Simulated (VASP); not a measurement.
Input of a VASP 6.6.1 run:

File INCAR:

```
PREC     = Accurate       # precision mode
ENCUT    = 520            # plane-wave cutoff, eV
EDIFF    = 1E-6           # SCF threshold, eV
ISMEAR   = -1             # smearing method
SIGMA    = 0.02           # smearing width, eV
LREAL    = False          # projectors in reciprocal space
LASPH    = True           # aspherical terms in the spheres
NELM     = 60             # most SCF steps
ALGO     = Normal         # electronic algorithm
ISIF     = 2              # what is computed and relaxed
LWAVE    = False          # write WAVECAR
LCHARG   = True           # write CHGCAR
GGA      = PE             # functional
LELF     = True           # ELF
LVHAR    = True         
NBANDS   = 23             # bands
```

Contents of KPOINTS:

```
Automatic mesh
0
Gamma
  8 8 8
```

The input POSCAR:

```
TlSbO2
1.0
    1.8071763361      1.0433737441      6.7028859138
   -1.8071763361      1.0433737441      6.7028859138
    0.0000000000     -2.0867474883      6.7028859138
Tl Sb O
1 1 2
Direct
    1.0000000000      0.0000000000      0.0000000000
    0.5000000000      0.5000000000      0.5000000000
    0.2271168170      0.2271168170      0.2271168170
    0.7728831830      0.7728831830      0.7728831830
```

Potentials or basis: VASP PAW PBE potentials, release 64 (Tl_d, Sb, O).

Run with:

```console
$ cat potpaw_PBE.64/Tl_d/POTCAR potpaw_PBE.64/Sb/POTCAR potpaw_PBE.64/O/POTCAR > POTCAR
$ mpirun -np 1 vasp_std > vasp.out
```

**Question.** Predict the pressure.

**Answer.** -4.8 GPa.

**Question.** Predict the band gap on the k mesh.

**Answer.** 0.02 eV (least direct gap 0.16 eV).

**Question.** What does it give for the largest force?

**Answer.** 0.256 eV/Å.

Forces in eV/Å, atoms in the order of the input:
```
Tl   0.000  0.000  0.000
Sb   0.000  0.000  0.000
O    0.000  0.000 -0.256
O    0.000  0.000  0.256
```

Caveat: the cell stands under tension; spin-orbit coupling is left out, which moves the levels of the heavy elements. A k mesh can miss the band edges.

The PBE single point behind this (4 atoms in its input) needed 3 min of wall time on one MPI rank of Intel Xeon 6975P-C (Granite Rapids). The host was shared, so the time is rough.
